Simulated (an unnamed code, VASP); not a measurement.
One calculation of TiO2, two programs

The input INCAR:

```
SYSTEM = TiO2
PREC = Accurate ; ENCUT = 520
EDIFF = 1E-6 ; ISMEAR = 0
SIGMA = 0.05 ; LREAL = .FALSE.
LASPH = .TRUE. ; NELM = 150
ALGO = Normal ; ISIF = 2
LWAVE = .FALSE. ; LCHARG = .FALSE.
LMAXMIX = 4 ; LDAU = .TRUE.
LDAUTYPE = 2 ; LDAUL = 2 -1
LDAUU = 4 0 ; LDAUJ = 0 0
LDAUPRINT = 1 ; GGA = PE
NBANDS = 33
```

KPOINTS

```
regular mesh
0
G
  8 8 8
  0 0 0
```

POSCAR

```
TiO2
1.0
   -1.9086496194      1.9086496194      4.8899050332
    1.9086496194     -1.9086496194      4.8899050332
    1.9086496194      1.9086496194     -4.8899050332
Ti O
2 4
Direct
    0.0000000000      0.0000000000      0.0000000000
    0.7500000000      0.2500000000      0.5000000000
    0.1898900642      0.1898900642      0.0000000000
    0.9398900642      0.4398900642      0.5000000000
    0.5601099358      0.0601099358      0.5000000000
    0.8101099358      0.8101099358      0.0000000000
```

Input for the unnamed code:

```yaml
crystal:
  lattice:
    - [-1.9086496194, 1.9086496194, 4.8899050332]
    - [1.9086496194, -1.9086496194, 4.8899050332]
    - [1.9086496194, 1.9086496194, -4.8899050332]
  atoms:
    - { symbol: Ti, position: [0.0, 0.0, 0.0] }
    - { symbol: Ti, position: [0.75, 0.25, 0.5] }
    - { symbol: O, position: [0.1898900642, 0.1898900642, 0.0] }
    - { symbol: O, position: [0.9398900642, 0.4398900642, 0.5] }
    - { symbol: O, position: [0.5601099358, 0.0601099358, 0.5] }
    - { symbol: O, position: [0.8101099358, 0.8101099358, 0.0] }
basis:
  ecutwfc: 520.0
kpoints:
  mp_grid: { grid: [8, 8, 8] }
hamiltonian:
  xc: pbe
  pseudopotentials: { kind: paw, paw: { folder: soft_1 } }
  hubbard: { sites: [{ species: Ti, l: d, u_eff: 4.0 }] }
scf:
  occupations: { method: gaussian, width: 0.05 }
output:
  forces: true
  stress: true
  eigenvalues: true
  write_density: true
  write_potential: true
  elf: true
  volumetric_format: npy
```

Alike in both runs: task single point; functional PBE; k mesh 8 × 8 × 8; occupations gaussian, width 0.05 eV; no spin polarisation; Hubbard terms Ti d U = 4.0 eV.

|  | VASP | unnamed code |
| --- | --- | --- |
| version | VASP 6.6.1 | unnamed code |
| potentials or method | VASP PAW PBE potentials, release 64 (Ti_sv, O) | scalar-relativistic, plane waves, PAW |
| plane-wave cutoff (eV) | 520 | 520 |
| valence electrons in the cell | 48 | 48 |

```csv
,VASP,unnamed code,unnamed code less VASP
gap on the k mesh at the Fermi level (eV),2.77,2.81,+0.035
least direct gap on the mesh (eV),3.00,3.02,+0.025
pressure (GPa),16.8,12.3,-4.47
"traceless stress, the component that is largest in VASP (GPa)",21.99,20.48,-1.506
rms of the force components (eV/Å),1.658,1.522,-0.1362
```

The programs project onto different local orbitals, so the same U acts differently, and such runs can settle in different states. Atom by atom the forces differ by 0.136 eV/Å (rms over components).

Run times:

|  | unnamed code | VASP |
| --- | --- | --- |
| wall time | 12 s | not given |
| run on | 2 threads | 1 core |
| processor | Arm Neoverse V1 | AMD EPYC 7R13 |
| launch command | `dft run input.yaml --threads 2 --pin off --max-ram 4096MiB --backend cpu --events-out ev --progress --plain --runs-dir out` | `mpirun -np 1 vasp_std > vasp.out` |

Each time is that of a single run on a shared host, so it is rough. A run may also have computed things that aren't shown. The unnamed code was a development build. These times show the scale of the cost.
